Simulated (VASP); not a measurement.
# BaRu3 (Fm-3m) in VASP: notebook, part 2 of 2

VASP 6.6.1. The steps go on from the part before.

### 3 Single point, PBE

This run uses another cell than the first one, of 15.61 Å³/atom.

INCAR

```
  PREC = Accurate
  ENCUT = 520
  EDIFF = 1E-7
  ISMEAR = 0
  SIGMA = 0.1
  LREAL = F
  LASPH = T
  NELM = 100
  ALGO = Normal
  ISIF = 2
  LWAVE = F
  LCHARG = F
  GGA = PE
  NBANDS = 34
```

KPOINTS

```
regular mesh
0
Gamma
  6 6 6
```

POSCAR

```
BaRu3
1.0
    0.0000000000      3.1490583700      3.1490583700
    3.1490583700      0.0000000000      3.1490583700
    3.1490583700      3.1490583700      0.0000000000
Ba Ru
1 3
Direct
    0.0000000000      0.0000000000      0.0000000000
    0.7500000000      0.7500000000      0.7500000000
    0.2500000000      0.2500000000      0.2500000000
    0.5000000000      0.5000000000      0.5000000000
```

Potentials or basis: VASP PAW PBE potentials, release 64 (Ba_sv, Ru_pv).

Command:

```sh
$ cat potpaw_PBE.64/Ba_sv/POTCAR potpaw_PBE.64/Ru_pv/POTCAR > POTCAR
$ mpirun -np 1 vasp_std > vasp.out
```

OUTCAR:

```text
PREC = Accurate
   ENCUT = 520
   EDIFF = 1E-7
   ISMEAR = 0
   LREAL = F
   LASPH = T
   NELM = 100
   ISIF = 2
   GGA = PE

 ion  position               nearest neighbor table
   1  0.000  0.000  0.000-   2 2.73   2 2.73   2 2.73   2 2.73   3 2.73   3 2.73   3 2.73   3 2.73
                             4 3.15   4 3.15   4 3.15   4 3.15   4 3.15   4 3.15
   2  0.750  0.750  0.750-   4 2.73   4 2.73   4 2.73   1 2.73   4 2.73   1 2.73   1 2.73   1 2.73
                             3 3.15   3 3.15   3 3.15   3 3.15   3 3.15   3 3.15
   3  0.250  0.250  0.250-   1 2.73   1 2.73   1 2.73   1 2.73   4 2.73   4 2.73   4 2.73   4 2.73
                             2 3.15   2 3.15   2 3.15   2 3.15   2 3.15   2 3.15
   4  0.500  0.500  0.500-   3 2.73   3 2.73   3 2.73   2 2.73   3 2.73   2 2.73   2 2.73   2 2.73
                             1 3.15   1 3.15   1 3.15   1 3.15   1 3.15   1 3.15

  LATTYP: Found a face centered cubic cell.
 ALAT       =     6.2981167400

  Lattice vectors:

 A1 = (   0.0000000000,   3.1490583700,   3.1490583700)
 A2 = (   3.1490583700,   0.0000000000,   3.1490583700)
 A3 = (   3.1490583700,   3.1490583700,   0.0000000000)

Analysis of symmetry for initial positions (statically):
=====================================================================
 Subroutine PRICEL returns:
 Original cell was already a primitive cell.

 Routine SETGRP: Setting up the symmetry group for a
 face centered cubic supercell.

 Subroutine GETGRP returns: Found 48 space group operations
 (whereof 48 operations were pure point group operations)
 out of a pool of 48 trial point group operations.

The static configuration has the point symmetry O_h .

Analysis of symmetry for dynamics (positions and initial velocities):
=====================================================================
 Subroutine PRICEL returns:
 Original cell was already a primitive cell.

 Routine SETGRP: Setting up the symmetry group for a
 face centered cubic supercell.

 Subroutine GETGRP returns: Found 48 space group operations
 (whereof 48 operations were pure point group operations)
 out of a pool of 48 trial point group operations.

The dynamic configuration has the point symmetry O_h .

 Subroutine INISYM returns: Found 48 space group operations
 (whereof 48 operations are pure point group operations),
 and found     1 'primitive' translations

----------------------------------------------------------------------------------------

                                     Primitive cell

  volume of cell :      62.4557

  direct lattice vectors                    reciprocal lattice vectors
     0.000000000  3.149058370  3.149058370    -0.158777622  0.158777622  0.158777622
     3.149058370  0.000000000  3.149058370     0.158777622 -0.158777622  0.158777622
     3.149058370  3.149058370  0.000000000     0.158777622  0.158777622 -0.158777622

  length of vectors
     4.453441056  4.453441056  4.453441056     0.275010909  0.275010909  0.275010909

  position of ions in fractional coordinates (direct lattice)
     0.000000000  0.000000000  0.000000000
     0.750000000  0.750000000  0.750000000
     0.250000000  0.250000000  0.250000000
     0.500000000  0.500000000  0.500000000

  ion indices of the primitive-cell ions
   primitive index   ion index
                 1           1
                 2           2
[... 26 lines left out ...]

 Found     16 irreducible k-points:

 Following reciprocal coordinates:
            Coordinates               Weight
  0.000000  0.000000  0.000000      1.000000
  0.166667  0.000000  0.000000      8.000000
  0.333333  0.000000  0.000000      8.000000
  0.500000  0.000000  0.000000      4.000000
  0.166667  0.166667  0.000000      6.000000
  0.333333  0.166667  0.000000     24.000000
[... 8 lines left out ...]
 -0.333333  0.333333  0.166667     24.000000
 -0.333333  0.500000  0.166667     12.000000
   k-points           NKPTS =     16   k-points in BZ     NKDIM =     16   number of bands    NBANDS=     34
   number of dos      NEDOS =    301   number of ions     NIONS =      4
   total plane-waves  NPLWV =  46656
   dimension x,y,z NGX =    36 NGY =   36 NGZ =   36
   dimension x,y,z NGXF=    72 NGYF=   72 NGZF=   72
   ions per type =               1   3
   NGX,Y,Z   is equivalent  to a cutoff of  13.44, 13.44, 13.44 a.u.
   NGXF,Y,Z  is equivalent  to a cutoff of  26.88, 26.88, 26.88 a.u.
 SYSTEM =  unknown system
   PREC   = accura    normal or accurate (medium, high low for compatibility)
   ISTART =      0    job   : 0-new  1-cont  2-samecut
   ICHARG =      2    charge: 1-file 2-atom 10-const
   ISPIN  =      1    spin polarized calculation?
   LNONCOLLINEAR =      F non collinear calculations
   LSORBIT =      F    spin-orbit coupling
   LASPH  =      T    aspherical Exc in radial PAW
   ENCUT  =  520.0 eV  38.22 Ry    6.18 a.u.   8.28  8.28  8.28*2*pi/ulx,y,z
   NELM   =    100;   NELMIN=  2; NELMDL= -5     # of ELM steps
   EDIFF  = 0.1E-06   stopping-criterion for ELM
   LREAL  =      F    real-space projection
   EDIFFG = 0.1E-05   stopping-criterion for IOM
   NSW    =      0    number of steps for IOM
   IBRION =     -1    ionic relax: 0-MD 1-quasi-New 2-CG
   NFREE  =      0    steps in history (QN), initial steepest desc. (CG)
   ISIF   =      2    stress and relaxation
   ISYM   =      2    0-nonsym 1-usesym 2-fastsym
   POTIM  = 0.5000    time-step for ionic-motion
   TEBEG  =    0.0;   TEEND  =   0.0 temperature during run
   PSTRESS=    0.0 pullay stress
   NELECT =      52.0000    total number of electrons
   NUPDOWN=      -1.0000    fix difference up-down
   EMIN   =  10.00;   EMAX   =-10.00  energy-range for DOS
   EFERMI =   0.00;   METHOD = LEGACY
   ISMEAR =     0;   SIGMA  =   0.10  broadening in eV -4-tet -1-fermi 0-gaus
   EFERMI_NEDOS =   21; number of points for ismear=-14 and -15
   IALGO  =     38    algorithm
   IMIX   =      4    mixing-type and parameters
     AMIX     =   0.40;   BMIX     =  1.00
     AMIX_MAG =   1.60;   BMIX_MAG =  1.00
  volume/ion in A,a.u.               =      15.61       105.37
  Fermi-wavevector in a.u.,A,eV,Ry     =   1.540111  2.910387 32.272211  2.371941
  Thomas-Fermi vector in A             =   2.646244
   LORBIT       =      0    0 simple, 1 ext, 2 COOP (PROOUT), +10 PAW based schemes
   GGA     = PE    functional components
   LHFCALC =     F    Hartree Fock is set to
   AEXX    =    0.0000 exact exchange contribution
   IVDW    =     0    specifies the selected vdW correction
   LEPSILON=     F    determine dielectric tensor
   LRPA    =     F    only Hartree local field effects (RPA)
 non-spin polarized calculation
 Gauss-broadening in eV      SIGMA  =   0.10
  energy-cutoff  :      520.00
  volume of cell :       62.46
 maximum number of plane-waves:      1700
 NGX is ok and might be reduce to    36

 number of electron      51.9999993 magnetization

 Free energy of the ion-electron system (eV)
  ---------------------------------------------------
  ext. energy  EPLUGINS =         0.00000000
  ---------------------------------------------------
  free energy    TOTEN  =       -23.66939392 eV

  energy without entropy =      -23.62040942  energy(sigma->0) =      -23.64490167

 E-fermi :  10.5914     XC(G=0): -13.2686

 val. band max:       10.5829931724   @ k =  -0.3333   0.5000   0.1667
 cond. band min:      10.6339406933   @ k =  -0.3333   0.3333   0.0000
 fundamental gap:      0.0509475208
 Fermi energy:        10.5914386799

 k-point     1 :       0.0000    0.0000    0.0000
  band No.  band energies     occupation
      1     -32.1690      2.00000
      2     -32.1690      2.00000
      3     -32.1690      2.00000
      4     -32.0585      2.00000
      5     -32.0585      2.00000
      6     -32.0585      2.00000
[... 581 lines left out ...]
     33      16.1833      0.00000
     34      17.3677      0.00000

------------------------ aborting loop because EDIFF is reached ----------------------------------------

  FORCE on cell =-STRESS in cart. coord.  units (eV):
  Direction    XX          YY          ZZ          XY          YZ          ZX
  --------------------------------------------------------------------------------------
  -------------------------------------------------------------------------------------
  Total       12.4494166     12.4494166     12.4494166      0.0000000      0.0000000      0.0000000
  in kB      319.3650991    319.3650991    319.3650991      0.0000000      0.0000000      0.0000000
  external PRESSURE =     319.3650991 kB  Pullay stress =       0.0000000 kB

 VOLUME and BASIS-vectors are now :
 -----------------------------------------------------------------------------
  energy-cutoff  :      520.00
  volume of cell :       62.46
      direct lattice vectors                 reciprocal lattice vectors
     0.000000000  3.149058370  3.149058370    -0.158777622  0.158777622  0.158777622
     3.149058370  0.000000000  3.149058370     0.158777622 -0.158777622  0.158777622
     3.149058370  3.149058370  0.000000000     0.158777622  0.158777622 -0.158777622

 POSITION                                       TOTAL-FORCE (eV/Angst)
 -----------------------------------------------------------------------------------
      0.00000      0.00000      0.00000        -0.000000     -0.000000     -0.000000
      4.72359      4.72359      4.72359         0.000000      0.000000      0.000000
      1.57453      1.57453      1.57453        -0.000000     -0.000000     -0.000000
      3.14906      3.14906      3.14906        -0.000000     -0.000000     -0.000000
 -----------------------------------------------------------------------------------
    total drift:                                0.000000      0.000000      0.000000

  FREE ENERGIE OF THE ION-ELECTRON SYSTEM (eV)
  ---------------------------------------------------
  free  energy   TOTEN  =       -23.6693939231 eV

  energy  without entropy=      -23.6204094222  energy(sigma->0) =      -23.64490167
```

OSZICAR:

```text
N       E                     dE             d eps       ncg     rms          rms(c)
DAV:   1     0.600967273304E+03    0.60097E+03   -0.30975E+04  1088   0.163E+03
DAV:   2    -0.168057483589E+01   -0.60265E+03   -0.58734E+03  1158   0.494E+02
DAV:   3    -0.251698731693E+02   -0.23489E+02   -0.22654E+02  1338   0.957E+01
DAV:   4    -0.257811827175E+02   -0.61131E+00   -0.60711E+00  1278   0.118E+01
DAV:   5    -0.257920396602E+02   -0.10857E-01   -0.10850E-01  1284   0.160E+00    0.288E+01
DAV:   6    -0.257993336199E+02   -0.72940E-02   -0.21300E+01  1106   0.279E+01    0.165E+01
DAV:   7    -0.245656750704E+02    0.12337E+01   -0.12863E+01  1106   0.266E+01    0.130E+01
DAV:   8    -0.237106693665E+02    0.85501E+00   -0.28829E+00  1130   0.121E+01    0.572E+00
DAV:   9    -0.236726878157E+02    0.37982E-01   -0.21614E-01  1336   0.377E+00    0.895E-01
DAV:  10    -0.236694221533E+02    0.32657E-02   -0.21199E-02  1204   0.143E+00    0.390E-01
DAV:  11    -0.236694626038E+02   -0.40451E-04   -0.22152E-03  1258   0.421E-01    0.750E-02
DAV:  12    -0.236694018032E+02    0.60801E-04   -0.24757E-04  1246   0.155E-01    0.280E-02
DAV:  13    -0.236693967096E+02    0.50936E-05   -0.16405E-05  1320   0.275E-02    0.180E-02
DAV:  14    -0.236693939986E+02    0.27110E-05   -0.90931E-06  1174   0.276E-02    0.356E-03
DAV:  15    -0.236693939231E+02    0.75435E-07   -0.41452E-07  1030   0.527E-03
   1 F= -.23669394E+02 E0= -.23644902E+02  d E =-.489845E-01
```

stdout:

```text
POSCAR found type information on POSCAR BaRu
 POSCAR found :  2 types and       4 ions
 scaLAPACK will be used
 LDA part: xc-table for (Slater+PW92), standard interpolation
 POSCAR, INCAR and KPOINTS ok, starting setup
 FFT: planning ... GRIDC
 FFT: planning ... GRID_SOFT
 FFT: planning ... GRID
 WAVECAR not read
 entering main loop
```

Run time: 30 s. Hardware: 1 thread of Intel Xeon 6975P-C (Granite Rapids), shared host; peak memory 0.21 GiB.

What came out:

| Property | Result |
| --- | --- |
| Free energy | -23.6694 eV |
| Pressure | 31.9 GPa |
| Band gap on the k mesh | zero (bands 26 and 27 overlap by 0.44 eV) |

Caveat: the cell stands under pressure; spin-orbit coupling is left out, which moves the levels of the heavy elements.

The gap in the log of VASP goes by the Fermi energy; the results here count the filled bands.